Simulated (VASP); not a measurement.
Wanted: the native input for a VASP 6.6.1 run.

| Item | Value |
| --- | --- |
| Task | relaxation of cell and atoms |
| Functional | PBE |
| Potentials or basis | VASP PAW PBE potentials, release 64 (Ga_d, Bi_d, Se) |
| Cutoff | 500 eV |
| k mesh | 2 × 2 × 2 |
| Occupations | gaussian, width 0.15 eV |
| Spin | no spin polarisation |
| Dipole correction | no |
| Further INCAR settings | ALGO = Normal; EDIFF = 1e-07; IBRION = 2; EDIFFG = -0.08; NSW = 36; ISIF = 3 |

The structure of GaBiSe3 lies in POSCAR:

```
GaBiSe3
1.0
    5.4412764400      0.0000000000      0.0000000000
    0.0000000000      5.4412764400      0.0000000000
    0.0000000000      0.0000000000      5.4412764400
Ga Bi Se
1 1 3
Direct
    0.5000000000      0.5000000000      0.5000000000
    0.0000000000      0.0000000000      0.0000000000
    0.5000000000      0.0000000000      0.0000000000
    0.0000000000      0.5000000000      0.0000000000
    0.0000000000      0.0000000000      0.5000000000
```

The cell was generated, and may not be a known phase.

These files were run (other wordings do the same):

INCAR

```
SYSTEM = GaBiSe3
PREC = Accurate
ENCUT = 500
EDIFF = 1E-7
ISMEAR = 0
SIGMA = 0.15
LREAL = .FALSE.
LASPH = .TRUE.
NELM = 120
ALGO = Normal
ISIF = 3
LWAVE = .FALSE.
LCHARG = .FALSE.
GGA = PE
IBRION = 2
NSW = 36
EDIFFG = -0.08
GGA_COMPAT = .FALSE.
NELMIN = 4
```

KPOINTS

```
regular mesh
0
G
  2 2 2
  0 0 0
```

Potentials or basis: VASP PAW PBE potentials, release 64 (Ga_d, Bi_d, Se).

Launch:

```bash
$ cat potpaw_PBE.64/Ga_d/POTCAR potpaw_PBE.64/Bi_d/POTCAR potpaw_PBE.64/Se/POTCAR > POTCAR
$ mpirun -np 1 vasp_std > vasp.out
```

Results of the run:

- Relaxed volume: 34.06 Å³/atom
- Relaxed cell: a = 5.543 Å, b = 5.543 Å, c = 5.543 Å, α = 90.00°, β = 90.00°, γ = 90.00°
- Space group after relaxing (to 0.1 Å): Pm-3m (No. 221)
- Energy gained by relaxing: 9.9 meV/atom
- Ionic steps: 2
- Pressure after relaxing: 0.0 GPa
- Band gap on the k mesh: zero (bands 23 and 24 overlap by 0.93 eV)

Caveat: the k points lie up to 0.57 Å⁻¹ apart in the final cell, too coarse for converged energies and pressures of a metal; spin-orbit coupling is left out, which moves the levels of the heavy elements.

It used 42 s of CPU time on 1 thread of Intel Xeon 8481C, on a shared host.
